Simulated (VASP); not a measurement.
Write the native input for VASP 6.6.1 that does the following.

```yaml
Task: single point
Functional: PBE
Potentials_or_basis: VASP PAW PBE potentials, release 64 (Hf_pv, Bi_d, O)
Cutoff: 600 eV
k_mesh: 3 × 3 × 3
Occupations: gaussian, width 0.2 eV
Spin: no spin polarisation
Dipole_correction: no
Further_INCAR_settings: ALGO = Normal; EDIFF = 1e-06; NBANDS = 38
```

The structure of HfBi3O lies in POSCAR:

```
HfBi3O
1.0
    4.9383786006      0.0000000000      0.0000000000
    0.0000000000      4.9383786006      0.0000000000
    0.0000000000      0.0000000000      4.9383786006
Hf Bi O
1 3 1
Direct
    0.0000000000      0.0000000000      0.0000000000
    0.0000000000      0.5000000000      0.5000000000
    0.5000000000      0.0000000000      0.5000000000
    0.5000000000      0.5000000000      0.0000000000
    0.5000000000      0.5000000000      0.5000000000
```

The input as run:

INCAR

```
ALGO = Normal
EDIFF = 1E-6
ENCUT = 600
GGA = PE
GGA_COMPAT = False
ISIF = 2
ISMEAR = 0
LASPH = True
LCHARG = False
LREAL = False
LWAVE = False
NBANDS = 38
NELM = 120
PREC = Accurate
SIGMA = 0.2
```

KPOINTS

```
k-points
0
Gamma
  3 3 3
```

Potentials or basis: VASP PAW PBE potentials, release 64 (Hf_pv, Bi_d, O).

Run with:

```console
$ cat potpaw_PBE.64/Hf_pv/POTCAR potpaw_PBE.64/Bi_d/POTCAR potpaw_PBE.64/O/POTCAR > POTCAR
$ mpirun -np 1 vasp_std > vasp.out
```

It gave:

```json
{
  "Pressure": "-0.2 GPa",
  "Band gap on the k mesh": "zero (an odd number of electrons rules out a gap without spin polarisation)"
}
```

Caveat: the k points lie up to 0.42 Å⁻¹ apart, too coarse for converged energies and pressures of a metal; spin-orbit coupling is left out, which moves the levels of the heavy elements.

It took 34 s on 1 thread of Intel Xeon 8481C (shared host), peak memory 0.25 GiB.
